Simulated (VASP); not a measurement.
**MgO2: single point with r2SCAN**

Crystal: MgO2.

```
Mg O
1.0
    -1.60476   -2.77953    0.00000
     1.60476   -2.77953    0.00000
     0.00000   -4.63236   10.48194
Mg O
3 6
Direct
  0.30561 0.30561 0.83330
  0.19448 0.19448 0.16663
  0.25004 0.25004 0.49997
  0.78160 0.78160 0.26209
  0.83717 0.83717 0.59542
  0.89274 0.89274 0.92875
  0.66292 0.66292 0.40451
  0.71849 0.71849 0.73785
  0.60735 0.60735 0.07118
```

This cell differs from its parent crystal: the part above a cut slid along it.

```
Program             : VASP 6.6.1
Task                : single point
Functional          : r2SCAN
Potentials or basis : VASP PAW PBE potentials, release 64 (Mg, O)
Cutoff              : 660 eV
k mesh              : 8 × 8 × 2
Occupations         : gaussian, width 0.05 eV
Spin                : no spin polarisation
```

The pressure is -8.3 GPa. The largest force is 2.986 eV/Å. The band gap on the k mesh is 1.56 eV.

Forces on the atoms (eV/Å):
```
Mg   0.000 -0.262  0.476
Mg   0.000  0.262 -0.476
Mg   0.000  0.000  0.000
O    0.000 -0.076  0.087
O    0.000  0.059  0.022
O    0.000  2.608  1.454
O    0.000 -0.059 -0.022
O    0.000  0.076 -0.087
O    0.000 -2.608 -1.454
```

Stress tensor (GPa, compression positive):
```
 -6.95   0.00   0.00
  0.00  -5.94  -6.79
  0.00  -6.79 -12.15
```

Levels at points of the mesh, in eV from the valence-band top:
```csv
k point,band 17,band 18,band 19,band 20,band 21,band 22,band 23,band 24,band 25,band 26
"(0.00, 0.00, 0.00)",-0.90,-0.43,-0.29,-0.10,-0.09,1.67,3.54,5.07,5.57,6.15
"(0.50, 0.00, 0.00)",-1.91,-1.19,-1.12,-0.60,-0.28,2.07,4.57,4.86,9.00,9.43
"(0.50, 0.50, 0.00)",-1.34,-0.87,-0.83,-0.64,-0.08,1.73,4.66,4.84,8.87,9.48
"(0.00, 0.00, 0.50)",-0.77,-0.49,-0.48,-0.05,0.00,1.56,3.86,4.58,5.93,6.14
"(0.50, 0.00, 0.50)",-1.59,-1.53,-0.97,-0.80,-0.20,2.08,4.52,4.92,9.01,9.41
"(0.50, 0.50, 0.50)",-1.96,-1.18,-0.40,-0.34,-0.29,1.79,4.49,4.99,9.04,9.26
```

It took 13 min on 1 thread of Oxide Virtual Turin-like Processor (shared host), peak memory 0.34 GiB.

Caveat: the cell differs from its parent crystal (the part above a cut slid along it); the stress differs along the axes, from -12 to -6 GPa; the PAW data sets were made with another functional, which shifts forces and pressure a little. A k mesh can miss the band edges.
